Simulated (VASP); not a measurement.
Wanted: the native input for a VASP 6.6.1 run.

```yaml
Task: single point
Functional: LDA
Potentials_or_basis: VASP PAW LDA potentials, release 64 (B, P)
Cutoff: 420 eV
k_mesh: 12 × 12 × 1
Occupations: gaussian, width 0.02 eV
Spin: no spin polarisation
Dipole_correction: yes
Further_INCAR_settings: ALGO = Normal; EDIFF = 1e-06; NBANDS = 11; NELMDL = -8
```

The structure of BP lies in POSCAR:

```
BP
1.0
    3.0020000000      0.0000000000      0.0000000000
   -1.5010000000      2.5998082621      0.0000000000
    0.0000000000      0.0000000000     28.0000000000
B P
1 1
Direct
    0.3333333333      0.6666666667      0.5000000000
    0.6666666667      0.3333333333      0.5000000000
```

The input as run:

INCAR

```
PREC = Accurate
ENCUT = 420
EDIFF = 1E-6
ISMEAR = 0
SIGMA = 0.02
LREAL = False
LASPH = True
NELM = 120
ALGO = Normal
ISIF = 2
LWAVE = False
LCHARG = False
LDIPOL = True
IDIPOL = 3
DIPOL = 0.5 0.5 0.500
GGA = CA
NBANDS = 11
GGA_COMPAT = False
NELMDL = -8
```

KPOINTS

```
Automatic mesh
0
Gamma
  12 12 1
```

Potentials or basis: VASP PAW LDA potentials, release 64 (B, P).

Launch:

```sh
$ cat potpaw_LDA.64/B/POTCAR potpaw_LDA.64/P/POTCAR > POTCAR
$ mpirun -np 1 vasp_std > vasp.out
```

It gave:

* Band gap on the k mesh: 0.58 eV

Caveat: semilocal functionals underestimate gaps, and a narrow one can read as zero.

Run time: 98 s on 1 thread of Intel Xeon 8259CL (shared host), peak memory 0.22 GiB.
